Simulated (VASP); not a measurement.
# TaN in VASP: a series of runs, part 2 of 2

VASP 6.6.1. Earlier steps stand in the parts before.

## Step 3: Single point, PBEsol

File INCAR:

```
SYSTEM = TaN
PREC = Accurate
ENCUT = 600
EDIFF = 1E-6
ISMEAR = 1
SIGMA = 0.1
LREAL = .False.
LASPH = .True.
NELM = 120
ALGO = Normal
ISIF = 2
LWAVE = .False.
LCHARG = .True.
GGA = PS
LELF = .True.
LVHAR = .True.
NBANDS = 15
GGA_COMPAT = .False.
```

File KPOINTS:

```
Automatic mesh
0
Gamma
  13 13 13
  0 0 0
```

File POSCAR:

```
TaN
1.0
    0.0000000000      2.1790000000      2.1790000000
    2.1790000000      0.0000000000      2.1790000000
    2.1790000000      2.1790000000      0.0000000000
Ta N
1 1
Direct
    0.5000000000      0.5000000000      0.5000000000
    0.0000000000      0.0000000000      0.0000000000
```

Potentials or basis: VASP PAW PBE potentials, release 64 (Ta_pv, N).

The run is started by

```bash
$ cat potpaw_PBE.64/Ta_pv/POTCAR potpaw_PBE.64/N/POTCAR > POTCAR
$ mpirun -np 1 vasp_std > vasp.out
```

OUTCAR:

```text
SYSTEM = TaN
   PREC = Accurate
   ENCUT = 600
   EDIFF = 1E-6
   ISMEAR = 1
   LREAL = .False.
   LASPH = .True.
   NELM = 120
   ISIF = 2
   GGA = PS

 ion  position               nearest neighbor table
   1  0.500  0.500  0.500-   2 2.18   2 2.18   2 2.18   2 2.18   2 2.18   2 2.18
   2  0.000  0.000  0.000-   1 2.18   1 2.18   1 2.18   1 2.18   1 2.18   1 2.18

  LATTYP: Found a face centered cubic cell.
 ALAT       =     4.3580000000

  Lattice vectors:

 A1 = (   0.0000000000,   2.1790000000,   2.1790000000)
 A2 = (   2.1790000000,   0.0000000000,   2.1790000000)
 A3 = (   2.1790000000,   2.1790000000,   0.0000000000)

Analysis of symmetry for initial positions (statically):
=====================================================================
 Subroutine PRICEL returns:
 Original cell was already a primitive cell.

 Routine SETGRP: Setting up the symmetry group for a
 face centered cubic supercell.

 Subroutine GETGRP returns: Found 48 space group operations
 (whereof 48 operations were pure point group operations)
 out of a pool of 48 trial point group operations.

The static configuration has the point symmetry O_h .

Analysis of symmetry for dynamics (positions and initial velocities):
=====================================================================
 Subroutine PRICEL returns:
 Original cell was already a primitive cell.

 Routine SETGRP: Setting up the symmetry group for a
 face centered cubic supercell.

 Subroutine GETGRP returns: Found 48 space group operations
 (whereof 48 operations were pure point group operations)
 out of a pool of 48 trial point group operations.

The dynamic configuration has the point symmetry O_h .

 Subroutine INISYM returns: Found 48 space group operations
 (whereof 48 operations are pure point group operations),
 and found     1 'primitive' translations

----------------------------------------------------------------------------------------

                                     Primitive cell

  volume of cell :      20.6920

  direct lattice vectors                    reciprocal lattice vectors
     0.000000000  2.179000000  2.179000000    -0.229463056  0.229463056  0.229463056
     2.179000000  0.000000000  2.179000000     0.229463056 -0.229463056  0.229463056
[... 124 lines left out ...]
 number of electron      16.0000001 magnetization

 Free energy of the ion-electron system (eV)
  ---------------------------------------------------
  ext. energy  EPLUGINS =         0.00000000
  ---------------------------------------------------
  free energy    TOTEN  =       -23.21621951 eV

  energy without entropy =      -23.21653396  energy(sigma->0) =      -23.21632432

 E-fermi :   9.7726     XC(G=0): -13.7399

 val. band max:        9.7609692724   @ k =  -0.3077   0.3077   0.0000
 cond. band min:       9.7808940666   @ k =  -0.3846   0.2308   0.0000
 fundamental gap:      0.0199247942
 Fermi energy:         9.7725726673

 k-point     1 :       0.0000    0.0000    0.0000
  band No.  band energies     occupation
      1     -25.9639      2.00000
      2     -25.9639      2.00000
      3     -25.9639      2.00000
      4      -9.3468      2.00000
      5       5.8152      2.00000
      6       5.8152      2.00000
      7       5.8152      2.00000
      8       7.4814      2.00000
      9       7.4814      2.00000
     10       7.4814      2.00000
     11       9.7201      1.76637
     12       9.7201      1.76637
     13      11.4697     -0.00000
     14      19.0744      0.00000
[... 401 lines left out ...]
      2     -26.1576      2.00000
      3     -26.1092      2.00000
      4      -6.7548      2.00000
      5       0.0984      2.00000
      6       2.2570      2.00000
      7       2.6287      2.00000
      8       8.7613      2.00000
      9      12.0034      0.00000
     10      12.0710      0.00000
     11      14.8695      0.00000
     12      15.4503      0.00000
     13      17.7763      0.00000
     14      20.5595      0.00000
     15      22.1473      0.00000

 [... further k-points ...]

------------------------ aborting loop because EDIFF is reached ----------------------------------------

  FORCE on cell =-STRESS in cart. coord.  units (eV):
  Direction    XX          YY          ZZ          XY          YZ          ZX
  --------------------------------------------------------------------------------------
  -------------------------------------------------------------------------------------
  Total        0.6852624      0.6852624      0.6852624      0.0000000      0.0000000      0.0000000
  in kB       53.0598219     53.0598219     53.0598219      0.0000000      0.0000000      0.0000000
  external PRESSURE =      53.0598219 kB  Pullay stress =       0.0000000 kB

 VOLUME and BASIS-vectors are now :
 -----------------------------------------------------------------------------
  energy-cutoff  :      600.00
  volume of cell :       20.69
      direct lattice vectors                 reciprocal lattice vectors
     0.000000000  2.179000000  2.179000000    -0.229463056  0.229463056  0.229463056
     2.179000000  0.000000000  2.179000000     0.229463056 -0.229463056  0.229463056
     2.179000000  2.179000000  0.000000000     0.229463056  0.229463056 -0.229463056

 POSITION                                       TOTAL-FORCE (eV/Angst)
 -----------------------------------------------------------------------------------
      2.17900      2.17900      2.17900         0.000000      0.000000      0.000000
      0.00000      0.00000      0.00000        -0.000000     -0.000000     -0.000000
 -----------------------------------------------------------------------------------
    total drift:                                0.000000      0.000000      0.000000

  FREE ENERGIE OF THE ION-ELECTRON SYSTEM (eV)
  ---------------------------------------------------
  free  energy   TOTEN  =       -23.2162195057 eV

  energy  without entropy=      -23.2165339631  energy(sigma->0) =      -23.21632432
```

Wall time 22 s (1 thread of Intel Xeon 8481C, shared host); peak memory 0.18 GiB.

What came out:

| Property | Result |
| --- | --- |
| Free energy | -23.2162 eV |
| Pressure | 5.3 GPa |
| Band gap on the k mesh | zero (bands 8 and 9 overlap by 4.05 eV) |

Caveat: the cell stands under pressure; the PAW data sets were made with another functional, which shifts forces and pressure a little; spin-orbit coupling is left out, which moves the levels of the heavy elements.
